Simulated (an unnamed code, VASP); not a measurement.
# Si: VASP beside the unnamed code

```
CELL_PARAMETERS angstrom
-1.43978 1.73498 2.37149
1.43978 -1.73498 2.37149
1.43978 1.73498 -2.37149
ATOMIC_POSITIONS crystal
Si 0.00000 0.00000 0.00000
```

Alike in both runs: task relaxation of cell and atoms; functional PBE; k mesh 8 × 8 × 8; occupations gaussian, width 0.1 eV; no spin polarisation.

|  | VASP | unnamed code |
| --- | --- | --- |
| version | VASP 6.6.1 | unnamed code |
| potentials or method | VASP PAW PBE potentials, release 64 (Si) | scalar-relativistic, plane waves, PAW |
| plane-wave cutoff (eV) | 600 | 420 |
| valence electrons in the cell | 4 | 4 |

|  | VASP | unnamed code | unnamed code less VASP |
| --- | --- | --- | --- |
| gap on the k mesh at the Fermi level, each at its own relaxed structure (eV) | none | none | - |
| relaxed volume (Å³/atom) | 14.54 | 14.52 | -0.018 |
| relaxed length of the cell vector where the two differ most in proportion (Å) | 2.725 | 2.724 | -0.0011 |

A gap of «none» marks a metal or a gap that the smearing closes.

Noted on VASP's run: the volume moved by over 15 %.

Time and hardware:

- unnamed code: 22 s of wall time on 1 thread of an Intel Xeon at 2.5 GHz (Skylake/Cascade Lake), started by `dft run input.yaml --threads 1 --pin off --max-ram 2560MiB --backend cpu --events-out ev --progress --plain --runs-dir out`.

Each time is that of a single run on a shared host, so it is rough. The unnamed code's time covers its whole relaxation, of 9 steps. The unnamed code was a development build. These times show the scale of the cost.
